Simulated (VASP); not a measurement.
TiZn14Se16 (a cell with a defect), 31 atoms in the cell. The cell holds a defect, 31 atoms: a = 9.812 Å, b = 9.812 Å, c = 9.812 Å, α = 109.47°, β = 109.47°, γ = 109.47°. 

* Program: VASP 6.6.1
* Task: single point
* Functional: PBE
* Potentials or basis: VASP PAW PBE potentials, release 64 (Ti_sv, Zn, Se)
* Cutoff: 400 eV
* k mesh: 1 × 1 × 1
* Occupations: fermi-dirac, width 0.01 eV
* Spin: no spin polarisation
* Dipole correction: no
* Further INCAR settings: LREAL = Auto; ALGO = Normal; EDIFF = 1e-06; NBANDS = 159

Potentials or basis: VASP PAW PBE potentials, release 64 (Ti_sv, Zn, Se).

The run is started by

```console
$ cat potpaw_PBE.64/Ti_sv/POTCAR potpaw_PBE.64/Zn/POTCAR potpaw_PBE.64/Se/POTCAR > POTCAR
$ mpirun -np 1 vasp_gam > vasp.out
```

Hardware: 1 thread of Intel Xeon 8481C (shared host).

**Question.** Estimate the wall time of this run.

**Answer.** Run time: 5 min on 1 thread of Intel Xeon 8481C, on a shared host, peak memory 0.55 GiB. Counts: scf iterations 18, k points 1.
